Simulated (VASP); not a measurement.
# Ti4N3 in VASP: single point with PBEsol

Aim: the single point of Ti4N3 with PBEsol.

Everything below comes from runs of VASP 6.6.1. Logs are shortened: lines on timing, memory, paths and dates and some standing lists are left out, and cuts for length are marked.

### Step 1. The cell of the first run

The cell holds a slab with vacuum, 7 atoms: a = 2.973 Å, b = 2.973 Å, c = 29.005 Å, α = 90.00°, β = 90.00°, γ = 120.00°.

### Step 2. Single point, PBEsol

Input file INCAR:

```
SYSTEM = Ti4N3
ALGO     = Normal         ! electronic algorithm
DIPOL    = 0.5 0.5 0.329
EDIFF    = 1E-6           ! SCF threshold, eV
ENCUT    = 520            ! plane-wave cutoff, eV
GGA      = PS             ! functional
GGA_COMPAT= .FALSE.      
IDIPOL   = 3            
ISIF     = 2              ! what is computed and relaxed
ISMEAR   = 1              ! smearing method
LASPH    = .TRUE.         ! aspherical terms in the spheres
LCHARG   = .FALSE.        ! write CHGCAR
LDIPOL   = .TRUE.       
LREAL    = .FALSE.        ! projectors in reciprocal space
LWAVE    = .FALSE.        ! write WAVECAR
NBANDS   = 40             ! bands
NELM     = 120            ! most SCF steps
NELMDL   = -8           
PREC     = Accurate       ! precision mode
SIGMA    = 0.1            ! smearing width, eV
```

Input file KPOINTS:

```
k-points
0
G
  15 15 1
  0 0 0
```

Input file POSCAR:

```
Ti4N3
1.0
    2.9725983192      0.0000000288      0.0000000000
   -1.4862991846      2.5743456453      0.0000000000
    0.0000000000      0.0000000000     29.0053180125
Ti N
4 3
Direct
    0.0000000000      0.0000000000      0.2068586180
    0.6666666667      0.3333333333      0.2864565358
    0.3333333333      0.6666666667      0.3720705541
    0.0000000000      0.0000000000      0.4518624571
    0.3333333333      0.6666666667      0.2446852691
    0.0000000000      0.0000000000      0.3293731924
    0.6666666667      0.3333333333      0.4140402779
```

Potentials or basis: VASP PAW PBE potentials, release 64 (Ti_sv, N).

Run with:

```sh
$ cat potpaw_PBE.64/Ti_sv/POTCAR potpaw_PBE.64/N/POTCAR > POTCAR
$ mpirun -np 1 vasp_std > vasp.out
```

OUTCAR:

```text
SYSTEM = Ti4N3
   EDIFF = 1E-6
   ENCUT = 520
   GGA = PS
   ISIF = 2
   ISMEAR = 1
   LASPH = .TRUE.
   LREAL = .FALSE.
   NELM = 120
   NELMDL = -8
   PREC = Accurate

 ion  position               nearest neighbor table
   1  0.000  0.000  0.207-   5 2.04   5 2.04   5 2.04   2 2.88   2 2.88   2 2.88
   2  0.667  0.333  0.286-   5 2.10   5 2.10   5 2.10   6 2.12   6 2.12   6 2.12   1 2.88   1 2.88
                             1 2.88
   3  0.333  0.667  0.372-   7 2.10   7 2.10   7 2.10   6 2.12   6 2.12   6 2.12   4 2.88   4 2.88
                             4 2.88
   4  0.000  0.000  0.452-   7 2.04   7 2.04   7 2.04   3 2.88   3 2.88   3 2.88
   5  0.333  0.667  0.245-   1 2.04   1 2.04   1 2.04   2 2.10   2 2.10   2 2.10
   6  0.000  0.000  0.329-   3 2.12   3 2.12   3 2.12   2 2.12   2 2.12   2 2.12
   7  0.667  0.333  0.414-   4 2.04   4 2.04   4 2.04   3 2.10   3 2.10   3 2.10

  LATTYP: Found a hexagonal cell.
 ALAT       =     2.9725983192
 C/A-ratio  =     9.7575638878

  Lattice vectors:

 A1 = (   2.9725983192,   0.0000000288,   0.0000000000)
 A2 = (  -1.4862991846,   2.5743456453,   0.0000000000)
 A3 = (   0.0000000000,   0.0000000000,  29.0053180125)

Analysis of symmetry for initial positions (statically):
=====================================================================
 Subroutine PRICEL returns:
 Original cell was already a primitive cell.

 Routine SETGRP: Setting up the symmetry group for a
 hexagonal supercell.

 Subroutine GETGRP returns: Found  6 space group operations
 (whereof  6 operations were pure point group operations)
 out of a pool of 24 trial point group operations.

The static configuration has the point symmetry C_3v.

Analysis of symmetry for dynamics (positions and initial velocities):
=====================================================================
 Subroutine PRICEL returns:
 Original cell was already a primitive cell.

 Routine SETGRP: Setting up the symmetry group for a
 hexagonal supercell.

 Subroutine GETGRP returns: Found  6 space group operations
 (whereof  6 operations were pure point group operations)
 out of a pool of 24 trial point group operations.

The dynamic configuration has the point symmetry C_3v.

 Subroutine INISYM returns: Found  6 space group operations
 (whereof  6 operations are pure point group operations),
 and found     1 'primitive' translations

----------------------------------------------------------------------------------------

                                     Primitive cell

  volume of cell :     221.9631

  direct lattice vectors                    reciprocal lattice vectors
     2.972598319  0.000000029  0.000000000     0.336406028  0.194224115  0.000000000
[... 114 lines left out ...]
   IMIX   =      4    mixing-type and parameters
     AMIX     =   0.40;   BMIX     =  1.00
     AMIX_MAG =   1.60;   BMIX_MAG =  1.00
  volume/ion in A,a.u.               =      31.71       213.98
  Fermi-wavevector in a.u.,A,eV,Ry     =   1.075874  2.033107 15.748812  1.157505
  Thomas-Fermi vector in A             =   2.211743
   LORBIT       =      0    0 simple, 1 ext, 2 COOP (PROOUT), +10 PAW based schemes
   GGA     = PS    functional components
   LHFCALC =     F    Hartree Fock is set to
   AEXX    =    0.0000 exact exchange contribution
   IVDW    =     0    specifies the selected vdW correction
   LEPSILON=     F    determine dielectric tensor
   LRPA    =     F    only Hartree local field effects (RPA)
 non-spin polarized calculation
 Methfessel and Paxton  Order N= 1 SIGMA  =   0.10
  energy-cutoff  :      520.00
  volume of cell :      221.96
 maximum number of plane-waves:      6071
 NGX is ok and might be reduce to    24
   NGX = 11   NGY = 11   NGZ =107

 dipolmoment           0.000000      0.000000     -0.002616 electrons x Angstroem

 number of electron      63.0000014 magnetization

 dipolmoment           0.000000      0.000000      0.000060 electrons x Angstroem

 Free energy of the ion-electron system (eV)
  ---------------------------------------------------
  ext. energy  EPLUGINS =         0.00000000
  ---------------------------------------------------
  free energy    TOTEN  =       -68.96883323 eV

  energy without entropy =      -68.96914042  energy(sigma->0) =      -68.96893563

 E-fermi :   0.4546     XC(G=0):  -4.9792

 val. band max:        0.4437750452   @ k =   0.4000  -0.0000   0.0000
 cond. band min:       0.4643277657   @ k =   0.4000  -0.0000   0.0000
 fundamental gap:      0.0205527205
 Fermi energy:         0.4545750300

 k-point     1 :       0.0000    0.0000    0.0000
  band No.  band energies     occupation
      1     -56.8564      2.00000
      2     -56.8101      2.00000
      3     -56.4032      2.00000
      4     -56.4020      2.00000
      5     -33.5651      2.00000
      6     -33.3128      2.00000
[... 1021 lines left out ...]
     39       2.7778      0.00000
     40       3.0648      0.00000

 [... further k-points ...]

------------------------ aborting loop because EDIFF is reached ----------------------------------------

 vacuum level on the upper side and lower side of the slab       (xc-potential included)        -0.010        -0.011

  FORCE on cell =-STRESS in cart. coord.  units (eV):
  Direction    XX          YY          ZZ          XY          YZ          ZX
  --------------------------------------------------------------------------------------
  -------------------------------------------------------------------------------------
  Total       -1.2567071     -1.2567071      0.0196072      0.0000000     -0.0000000      0.0000000
  in kB       -9.0711828     -9.0711828      0.1415287      0.0000000     -0.0000000      0.0000000
  external PRESSURE =      -6.0002790 kB  Pullay stress =       0.0000000 kB

 VOLUME and BASIS-vectors are now :
 -----------------------------------------------------------------------------
  energy-cutoff  :      520.00
  volume of cell :      221.96
      direct lattice vectors                 reciprocal lattice vectors
     2.972598319  0.000000029  0.000000000     0.336406028  0.194224115  0.000000000
    -1.486299185  2.574345645  0.000000000    -0.000000004  0.388448224  0.000000000
     0.000000000  0.000000000 29.005318012     0.000000000  0.000000000  0.034476436

 POSITION                                       TOTAL-FORCE (eV/Angst)
 -----------------------------------------------------------------------------------
      0.00000      0.00000      6.00000         0.000000      0.000000     -0.034343
      1.48630      0.85812      8.30876         0.000000     -0.000000     -0.016351
     -0.00000      1.71623     10.79202         0.000000      0.000000      0.117630
      0.00000      0.00000     13.10641        -0.000000      0.000000      0.002590
     -0.00000      1.71623      7.09717        -0.000000      0.000000      0.028867
      0.00000      0.00000      9.55357         0.000000      0.000000     -0.040414
      1.48630      0.85812     12.00937         0.000000      0.000000     -0.057978
 -----------------------------------------------------------------------------------
    total drift:                                0.000000      0.000000     -0.000280

  FREE ENERGIE OF THE ION-ELECTRON SYSTEM (eV)
  ---------------------------------------------------
  free  energy   TOTEN  =       -68.9688332347 eV

  energy  without entropy=      -68.9691404219  energy(sigma->0) =      -68.96893563

 vacuum level on the upper side and lower side of the slab         5.084         5.094
```

OSZICAR:

```text
N       E                     dE             d eps       ncg     rms          rms(c)
DAV:   1     0.864910905765E+03    0.86491E+03   -0.33174E+04  2432   0.158E+03
DAV:   2     0.542358154609E+02   -0.81068E+03   -0.78668E+03  2448   0.504E+02
DAV:   3    -0.717509922161E+02   -0.12599E+03   -0.12412E+03  3384   0.184E+02
[... 26 lines left out ...]
DAV:  30    -0.689688219228E+02   -0.15384E-04   -0.71085E-07  1680   0.457E-03    0.142E-03
DAV:  31    -0.689688292054E+02   -0.72825E-05   -0.30389E-07  1592   0.324E-03    0.728E-04
DAV:  32    -0.689688318040E+02   -0.25986E-05   -0.14130E-07  1424   0.204E-03    0.363E-04
DAV:  33    -0.689688329029E+02   -0.10990E-05   -0.54020E-08  1416   0.143E-03    0.280E-04
DAV:  34    -0.689688332347E+02   -0.33175E-06   -0.21781E-08  1416   0.744E-04
   1 F= -.68968833E+02 E0= -.68968936E+02  d E =0.307187E-03
```

stdout:

```text
POSCAR found type information on POSCAR TiN
 POSCAR found :  2 types and       7 ions
 scaLAPACK will be used
 -----------------------------------------------------------------------------
|                                                                             |
|                                                                             |
|     You enforced a specific xc type in the INCAR file but a different       |
|     I HOPE YOU KNOW WHAT YOU ARE DOING!                                     |
|                                                                             |
 -----------------------------------------------------------------------------

 LDA part: xc-table for (Slater+PW92), standard interpolation
 POSCAR, INCAR and KPOINTS ok, starting setup
 FFT: planning ... GRIDC
 FFT: planning ... GRID_SOFT
 FFT: planning ... GRID
 WAVECAR not read
 entering main loop
```

It took 8.3 min on 1 thread of Intel Xeon 8481C, shared host; peak memory 0.46 GiB.

Results:

- Free energy: -68.9688 eV
- Largest force: 0.118 eV/Å
- Band gap on the k mesh: zero (an odd number of electrons rules out a gap without spin polarisation)

Forces in eV/Å, atoms in the order of the input:
```
Ti   0.000  0.000 -0.034
Ti   0.000  0.000 -0.016
Ti   0.000  0.000  0.118
Ti   0.000  0.000  0.003
N    0.000  0.000  0.029
N    0.000  0.000 -0.040
N    0.000  0.000 -0.058
```

Caveat: the PAW data sets were made with another functional, which shifts forces and pressure a little; an odd number of electrons without spin polarisation forces a metal; a magnetic or distorted state may lie lower.

The gap in the log of VASP goes by the Fermi energy; the results here count the filled bands.